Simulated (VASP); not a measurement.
Al2BP, 4 atoms in the cell. Symmetry: P3m1, No. 156, trigonal system. Conventional cell: a = 3.705 Å, b = 3.705 Å, c = 5.146 Å, α = 90.00°, β = 90.00°, γ = 120.00°. Within 2.8 Å of Al (site symmetry 3m) lie 1 B at 2.11 Å and 3 P at 2.39 Å. Al (site symmetry 3m) has 3 B at 2.14 Å within 2.8 Å. B (site symmetry 3m) has 4 Al at 2.11 to 2.14 Å within 2.8 Å. Within 3.2 Å of P (site symmetry 3m) lie 6 Al at 2.39 to 2.92 Å and 3 B at 2.92 Å. 

```yaml
Program: VASP 6.6.1
Task: single point
Functional: PBE
Dispersion: D3(BJ)
Potentials_or_basis: VASP PAW PBE potentials, release 64 (Al, B, P)
Cutoff: 500 eV
k_mesh: 6 × 6 × 4
Occupations: gaussian, width 0.1 eV
Spin: no spin polarisation
Dipole_correction: no
Further_INCAR_settings: ALGO = Normal; EDIFF = 1e-06; NBANDS = 15
```

Potentials or basis: VASP PAW PBE potentials, release 64 (Al, B, P).

The run is started by

```bash
$ cat potpaw_PBE.64/Al/POTCAR potpaw_PBE.64/B/POTCAR potpaw_PBE.64/P/POTCAR > POTCAR
$ mpirun -np 1 vasp_std > vasp.out
```

Hardware: 1 thread of Intel(R) Xeon(R) Processor (Emerald Rapids), with other jobs on the host.

Question: How long does it take, and how much memory?

Answer: Run time: 18 s on 1 thread of Intel(R) Xeon(R) Processor (Emerald Rapids), on a shared host, peak memory 0.19 GiB. Counts: scf iterations 13, k points 24.
